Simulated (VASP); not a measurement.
A run of VASP 6.6.1 is set up as follows.

Contents of INCAR:

```
SYSTEM = Mg3CdS4
ALGO     = Normal         ! electronic algorithm
EDIFF    = 1E-6           ! SCF threshold, eV
EDIFFG   = -0.025         ! ionic threshold
ENCUT    = 600            ! plane-wave cutoff, eV
GGA      = PE             ! functional
IBRION   = 2              ! ionic algorithm
ISIF     = 3              ! what is computed and relaxed
ISMEAR   = 0              ! smearing method
LASPH    = .TRUE.         ! aspherical terms in the spheres
LCHARG   = .FALSE.        ! write CHGCAR
LREAL    = .FALSE.        ! projectors in reciprocal space
LWAVE    = .FALSE.        ! write WAVECAR
NELM     = 80             ! most SCF steps
NSW      = 80             ! ionic steps
PREC     = Accurate       ! precision mode
SIGMA    = 0.1            ! smearing width, eV
```

Contents of KPOINTS:

```
k-points
0
G
  4 4 4
  0 0 0
```

File POSCAR:

```
Mg3CdS4
1.0
    5.2891759381     -0.0713536387     -0.0338729561
   -0.0713536387      5.3583219575     -0.1133182876
   -0.0338729561     -0.1133182876      5.2335066496
Mg Cd S
3 1 4
Direct
    0.4975754439     -0.0038386131      0.5055574526
    0.5076689593      0.4970593458     -0.0022856308
   -0.0038532334      0.4955278988      0.4924971686
   -0.0081629763      0.0051957183     -0.0004945187
    0.0005823160      0.4992740263     -0.0108033047
    0.4953195255      0.5126366240      0.5061388343
    0.0062499258     -0.0065575754      0.4989076885
    0.5046200393      0.0007025752      0.0104823102
```

Potentials or basis: VASP PAW PBE potentials, release 64 (Mg, Cd, S).

Run with:

```sh
$ cat potpaw_PBE.64/Mg/POTCAR potpaw_PBE.64/Cd/POTCAR potpaw_PBE.64/S/POTCAR > POTCAR
$ mpirun -np 1 vasp_std > vasp.out
```

(1) Predict the band gap on the k mesh.

(2) Predict the relaxed volume.

(3) What does it give for the relaxed cell?

## Answers

(1) 0.51 eV, indirect (least direct gap 1.20 eV).

(2) 18.73 Å³/atom.

(3) a = 5.312 Å, b = 5.311 Å, c = 5.311 Å, α = 89.96°, β = 90.01°, γ = 89.99°.

The PBE cell relaxation behind this (8 atoms in its input) took 11 min on one MPI rank of AMD EPYC 9R45 (Zen 5). The host was shared, so the time is rough.
